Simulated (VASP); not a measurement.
# LaGa3N4: single point with r2SCAN

The system is LaGa3N4.

```
CELL_PARAMETERS angstrom
5.43712 0.00000 0.07604
0.00000 3.35564 0.00000
0.08125 0.00000 5.98770
ATOMIC_POSITIONS crystal
Ga 0.00024 0.00000 0.68031
Ga 0.99336 0.50000 0.15204
Ga 0.51395 0.50000 0.83542
La 0.50528 0.00000 0.34039
N 0.64534 0.00000 0.70853
N 0.64679 0.50000 0.12140
N 0.14211 0.50000 0.82758
N 0.05292 0.00000 0.33432
```

```json
{
 "Program": "VASP 6.6.1",
 "Task": "single point",
 "Functional": "r2SCAN",
 "Potentials or basis": "VASP PAW PBE potentials, release 64 (Ga_d, La, N)",
 "Cutoff": "520 eV",
 "k mesh": "4 × 8 × 4",
 "Occupations": "fermi-dirac, width 0.02 eV",
 "Spin": "no spin polarisation"
}
```

The pressure is 0.4 GPa, the largest force is 0.108 eV/Å and the band gap on the k mesh is 0.70 eV (least direct gap 1.50 eV).

Forces on the atoms (eV/Å):
```
Ga   0.031  0.000 -0.016
Ga   0.024  0.000 -0.005
Ga  -0.010  0.000 -0.031
La   0.008  0.000 -0.002
N   -0.036  0.000 -0.055
N   -0.062  0.000  0.089
N    0.004  0.000  0.005
N    0.041  0.000  0.015
```

Stress tensor (GPa, compression positive):
```
0.45 0.00 0.08
0.00 0.47 0.00
0.08 0.00 0.34
```

Levels at points of the mesh, in eV from the valence-band top:
```
           k point  band 33  band 34  band 35  band 36  band 37  band 38
(0.00, 0.00, 0.00)    -1.13    -1.02    -0.80     0.70     2.41     3.64
(0.50, 0.00, 0.00)    -1.58    -0.99    -0.91     2.18     2.50     3.36
(0.00, 0.50, 0.00)    -1.16    -0.97    -0.62     3.16     4.11     4.28
(0.50, 0.50, 0.00)    -1.38    -1.28    -0.56     3.55     3.68     4.38
(0.00, 0.00, 0.50)    -1.05    -0.86    -0.58     2.49     2.86     3.76
(0.50, 0.00, 0.50)    -1.23    -0.60    -0.33     2.35     3.34     3.67
(0.00, 0.50, 0.50)    -1.60    -0.87    -0.30     2.56     3.39     3.66
(0.50, 0.50, 0.50)    -2.07    -1.65     0.00     2.80     3.23     3.27
```

Wall time 15 min on 1 thread of Intel(R) Xeon(R) Platinum 8488C (Sapphire Rapids) (shared host), peak memory 0.4 GiB.

Caveat: semilocal functionals underestimate gaps, and a narrow one can read as zero; the PAW data sets were made with another functional, which shifts forces and pressure a little; spin-orbit coupling is left out, which moves the levels of the heavy elements. A k mesh can miss the band edges.
